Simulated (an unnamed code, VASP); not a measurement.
Li2O: VASP beside the unnamed code

Contents of INCAR:

```
PREC     = Accurate       # precision mode
ENCUT    = 750            # plane-wave cutoff, eV
EDIFF    = 1E-6           # SCF threshold, eV
ISMEAR   = 0              # smearing method
SIGMA    = 0.05           # smearing width, eV
LREAL    = False          # projectors in reciprocal space
LASPH    = True           # aspherical terms in the spheres
NELM     = 120            # most SCF steps
ALGO     = Normal         # electronic algorithm
ISIF     = 2              # what is computed and relaxed
LWAVE    = False          # write WAVECAR
LCHARG   = True           # write CHGCAR
GGA      = PS             # functional
LELF     = True           # ELF
LVHAR    = True         
NBANDS   = 13             # bands
GGA_COMPAT= False
```

Contents of KPOINTS:

```
regular mesh
0
Gamma
  8 8 8
```

Contents of POSCAR:

```
Li2O
1.0
    0.0000000000      2.3095000000      2.3095000000
    2.3095000000      0.0000000000      2.3095000000
    2.3095000000      2.3095000000      0.0000000000
Li O
2 1
Direct
    0.2500000000      0.2500000000      0.2500000000
    0.7500000000      0.7500000000      0.7500000000
    0.0162372808      0.0162372808     -0.0162372808
```

Input for the unnamed code:

```yaml
crystal:
  lattice:
    - [0.0, 2.3095, 2.3095]
    - [2.3095, 0.0, 2.3095]
    - [2.3095, 2.3095, 0.0]
  atoms:
    - { symbol: Li, position: [0.25, 0.25, 0.25] }
    - { symbol: Li, position: [0.75, 0.75, 0.75] }
    - { symbol: O, position: [0.0162372808, 0.0162372808, -0.0162372808] }
basis:
  ecutwfc: 420
kpoints:
  mp_grid: { grid: [8, 8, 8] }
hamiltonian:
  xc: pbesol
scf:
  occupations: { method: gaussian, width: 0.05 }
output:
  forces: true
  stress: true
  eigenvalues: true
```

Change from the starting cell: all O atoms moved +0.075 Å, as atom 3 along Cartesian [0 0 1].

Alike in both runs: task single point; functional PBEsol; k mesh 8 × 8 × 8; occupations gaussian, width 0.05 eV; no spin polarisation.

|  | VASP | unnamed code |
| --- | --- | --- |
| version | VASP 6.6.1 | unnamed code |
| potentials or method | VASP PAW PBE potentials, release 64 (Li_sv, O) | scalar-relativistic, plane waves, PAW |
| plane-wave cutoff (eV) | 750 | 420 |
| valence electrons in the cell | 12 | 12 |

The unnamed code gave:

| Item | Value |
| --- | --- |
| gap on the k mesh at the Fermi level (eV) | 4.82 |
| least direct gap on the mesh (eV) | 5.14 |
| pressure (GPa) | -1.7 |
| traceless stress, the component that is largest in VASP (GPa) | -0.14 |
| rms of the force components (eV/Å) | 0.149 |

Task: What did VASP give for the same quantities?

Result: gap on the k mesh at the Fermi level (eV): 4.81; least direct gap on the mesh (eV): 5.14; pressure (GPa): -1.7; traceless stress, the component that is largest in VASP (GPa): -0.16; rms of the force components (eV/Å): 0.155.

VASP's potentials were made for PBE, not for PBEsol. Atom by atom the forces differ by 0.006 eV/Å (rms over components). With one functional, cell and mesh, what is left measures potentials, basis and numerics.
